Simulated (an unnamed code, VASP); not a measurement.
Al2GaN3 in VASP and in the unnamed code

Contents of INCAR:

```
SYSTEM = Al2GaN3
  ALGO = Normal
  EDIFF = 1E-7
  ENCUT = 520
  GGA = PE
  ISIF = 2
  ISMEAR = 0
  LASPH = .TRUE.
  LCHARG = .FALSE.
  LREAL = .FALSE.
  LWAVE = .FALSE.
  NBANDS = 26
  NELM = 80
  PREC = Accurate
  SIGMA = 0.1
```

Contents of KPOINTS:

```
k-points
0
G
  6 6 2
  0 0 0
```

Contents of POSCAR:

```
Al2GaN3
1.0
    3.3624368600      0.0000000000      0.0000000000
   -1.6812184300      2.9119557400      0.0000000000
    0.0000000000      0.0000000000      8.2362545900
Al Ga N
2 1 3
Direct
    0.0000000000      0.0000000000      0.0000000000
    0.3333333300      0.6666666700      0.6666666700
    0.6666666700      0.3333333300      0.3333333300
    0.6666666700      0.3333333300      0.0833333300
    0.3333333300      0.6666666700      0.4166666700
    0.0000000000      0.0000000000      0.7500000000
```

Input for the unnamed code:

```yaml
crystal:
  lattice:
    - [3.36243686, 0.0, 0.0]
    - [-1.68121843, 2.91195574, 0.0]
    - [0.0, 0.0, 8.23625459]
  atoms:
    - { symbol: Al, position: [0.0, 0.0, 0.0] }
    - { symbol: Al, position: [0.33333333, 0.66666667, 0.66666667] }
    - { symbol: Ga, position: [0.66666667, 0.33333333, 0.33333333] }
    - { symbol: "N", position: [0.66666667, 0.33333333, 0.08333333] }
    - { symbol: "N", position: [0.33333333, 0.66666667, 0.41666667] }
    - { symbol: "N", position: [0.0, 0.0, 0.75] }
basis:
  ecutwfc: 420
kpoints:
  mp_grid: { grid: [6, 6, 2] }
hamiltonian:
  xc: pbe
scf:
  occupations: { method: gaussian, width: 0.1 }
  lower_state_search: "off"
output:
  forces: true
  stress: true
  eigenvalues: true
```

Alike in both runs: task single point; functional PBE; k mesh 6 × 6 × 2; occupations gaussian, width 0.1 eV; no spin polarisation.

|  | VASP | unnamed code |
| --- | --- | --- |
| version | VASP 6.6.1 | unnamed code |
| potentials or method | VASP PAW PBE potentials, release 64 (Al, Ga_d, N), cutoff 520 eV | scalar-relativistic, plane waves, PAW |
| valence electrons in the cell | 34 | 34 |

|  | VASP | unnamed code | unnamed code less VASP |
| --- | --- | --- | --- |
| gap on the k mesh at the Fermi level (eV) | 1.50 | 1.50 | +0.001 |
| least direct gap on the mesh (eV) | 1.50 | 1.50 | +0.001 |
| pressure (GPa) | -24.4 | -24.4 | +0.03 |
| traceless stress, the component that is largest in VASP (GPa) | -0.07 | -0.07 | +0.001 |
| rms of the force components (eV/Å) | 0.258 | 0.250 | -0.0080 |

Atom by atom the forces differ by 0.008 eV/Å (rms over components).

Time and hardware:

|  | VASP | unnamed code |
| --- | --- | --- |
| wall time | not given | 2.5 s |
| run on | 1 core | 1 thread |
| processor | AMD EPYC 7R13 | Arm Neoverse V1 |
| launch command | `mpirun -np 1 vasp_std > vasp.out` | `dft run input.yaml --threads 1 --pin off --max-ram 2560MiB --backend cpu --events-out ev --progress --plain --runs-dir out` |

Each time is that of a single run on a shared host, so it is rough. A time includes anything else that the run computed. The unnamed code was a development build.
